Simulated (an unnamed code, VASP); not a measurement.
# BaHfO3: VASP beside the unnamed code

File POSCAR:

```
BaHfO3
1.0
    4.0935175954      0.0000000000      0.0000000000
    0.0000000000      4.0935175954      0.0000000000
    0.0000000000      0.0000000000      4.2222813319
Ba Hf O
1 1 3
Direct
    0.0000000000      0.0000000000      0.0000000000
    0.5000000000      0.5000000000      0.5000000000
    0.5000000000      0.5000000000      0.0000000000
    0.5000000000      0.0000000000      0.5000000000
    0.0000000000      0.5000000000      0.5000000000
```

Contents of INCAR.step1:

```
PREC = Accurate
ENCUT = 520
EDIFF = 1E-5
ISMEAR = 0
SIGMA = 0.01
LREAL = False
LASPH = True
NELM = 60
ALGO = Normal
ISIF = 2
LWAVE = True
LCHARG = False
GGA = PE
NBANDS = 27
KPAR = 4
```

The input INCAR.step2:

```
PREC = Accurate
ENCUT = 520
EDIFF = 1E-6
ISMEAR = 0
SIGMA = 0.01
LREAL = False
LASPH = True
NELM = 60
ALGO = Normal
ISIF = 2
LWAVE = False
LCHARG = False
GGA = PE
LHFCALC = True
HFSCREEN = 0.2079
PRECFOCK = Fast
ISTART = 1
NBANDS = 27
KPAR = 4
```

KPOINTS

```
Automatic mesh
0
Gamma
  4 4 4
```

Input for the unnamed code:

```yaml
crystal:
  lattice:
    - [4.0935175954, 0.0, 0.0]
    - [0.0, 4.0935175954, 0.0]
    - [0.0, 0.0, 4.2222813319]
  atoms:
    - { symbol: Ba, position: [0.0, 0.0, 0.0] }
    - { symbol: Hf, position: [0.5, 0.5, 0.5] }
    - { symbol: O, position: [0.5, 0.5, 0.0] }
    - { symbol: O, position: [0.5, 0.0, 0.5] }
    - { symbol: O, position: [0.0, 0.5, 0.5] }
kpoints:
  mp_grid: { grid: [4, 4, 4] }
  band_path:
    path: [[0.0, 0.0, 0.0], [0.0, 0.5, 0.0], [0.5, 0.5, 0.0], [0.5, 0.5, 0.5]]
    npoints: 1
hamiltonian:
  xc: hse06
scf:
  occupations: { method: fixed }
  n_extra_bands: 5
output:
  forces: true
  stress: true
  eigenvalues: true
```

Change from the starting cell: epitaxial_xy strain -2.0%.

Alike in both runs: task single point; functional HSE06; k mesh 4 × 4 × 4; no spin polarisation.

|  | VASP | unnamed code |
| --- | --- | --- |
| version | VASP 6.6.1 | unnamed code |
| potentials or method | VASP PAW PBE potentials, release 64 (Ba_sv, Hf_pv, O) | plane waves, PAW |
| plane-wave cutoff (eV) | 520 | 420 |
| occupations | gaussian, width 0.01 eV | fixed |
| valence electrons in the cell | 38 | 54 |

The unnamed code gave:

```
gap on the k mesh at the Fermi level (eV)                     : 5.15
pressure (GPa)                                                : 5.4
traceless stress, the component that is largest in VASP (GPa) : -5.63
```

**Question.** Which values does VASP return?

**Answer.** gap on the k mesh at the Fermi level (eV): 5.02; pressure (GPa): 4.1; traceless stress, the component that is largest in VASP (GPa): -5.53.

VASP's potentials hold 38 valence electrons a cell and the unnamed code's 54, so a difference there can come from the potentials and not from the codes. The unnamed code's warnings: stress exchange threshold loose, stress scf threshold loose.

Spin-orbit coupling is off throughout.

Time and hardware:

|  | VASP | unnamed code |
| --- | --- | --- |
| wall time | not given | 40 s |
| run on | 4 cores (one MPI rank each) | 2 threads |
| processor | virtual AMD Turin | AMD EPYC 7R13 (Zen 3) |
| GPUs | none | 1 NVIDIA H100 GPU |
| launch command | `mpirun -np 4 vasp_std > vasp.out` | not recorded |

Each time is that of a single run on a host shared with other jobs, which can slow it. A time includes anything else that the run computed. The unnamed code was a development build.
